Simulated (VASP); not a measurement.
Write the native input for VASP 6.6.1 that does the following.

* Task: relaxation of cell and atoms
* Functional: PBEsol
* Potentials or basis: VASP PAW PBE potentials, release 64 (Co_sv)
* Cutoff: 690 eV
* k mesh: 14 × 14 × 14
* Occupations: fermi-dirac, width 0.1 eV
* Spin: no spin polarisation
* Dipole correction: no
* Further INCAR settings: ALGO = Normal; EDIFF = 1e-07; IBRION = 2; EDIFFG = -0.01; NSW = 80; ISIF = 3

The structure of Co lies in POSCAR:

```
Co
1.0
    2.2868488050      0.0000000000      0.0000000000
    0.0000000000      2.2868488050      0.0000000000
    0.0000000000      0.0000000000      2.2868488050
Co
1
Direct
    0.0000000000      0.0000000000      0.0000000000
```

This isn't the form of Co at room conditions, which is hcp.

These files were run (other wordings do the same):

INCAR

```
ALGO = Normal ; EDIFF = 1E-7
EDIFFG = -0.01 ; ENCUT = 690
GGA = PS ; GGA_COMPAT = F
IBRION = 2 ; ISIF = 3
ISMEAR = -1 ; LASPH = T
LCHARG = F ; LREAL = F
LWAVE = F ; NELM = 120
NELMIN = 4 ; NSW = 80
PREC = Accurate ; SIGMA = 0.1
```

KPOINTS

```
k-points
0
Gamma
  14 14 14
```

Potentials or basis: VASP PAW PBE potentials, release 64 (Co_sv).

Launch:

```console
$ cat potpaw_PBE.64/Co_sv/POTCAR > POTCAR
$ mpirun -np 1 vasp_std > vasp.out
```

It gave:

* Relaxed volume: 11.36 Å³/atom
* Relaxed cell: a = 2.248 Å, b = 2.248 Å, c = 2.248 Å, α = 90.00°, β = 90.00°, γ = 90.00°
* Space group after relaxing (to 0.1 Å): Pm-3m (No. 221)
* Energy gained by relaxing: 19.9 meV/atom
* Ionic steps: 3
* Pressure after relaxing: -0.1 GPa
* Band gap on the k mesh: zero (an odd number of electrons rules out a gap without spin polarisation)

Caveat: the PAW data sets were made with another functional, which shifts forces and pressure a little; the run has no spin polarisation.

It took 30 s on 1 thread of Intel(R) Xeon(R) Platinum 8488C (Sapphire Rapids) (shared host), peak memory 0.15 GiB.
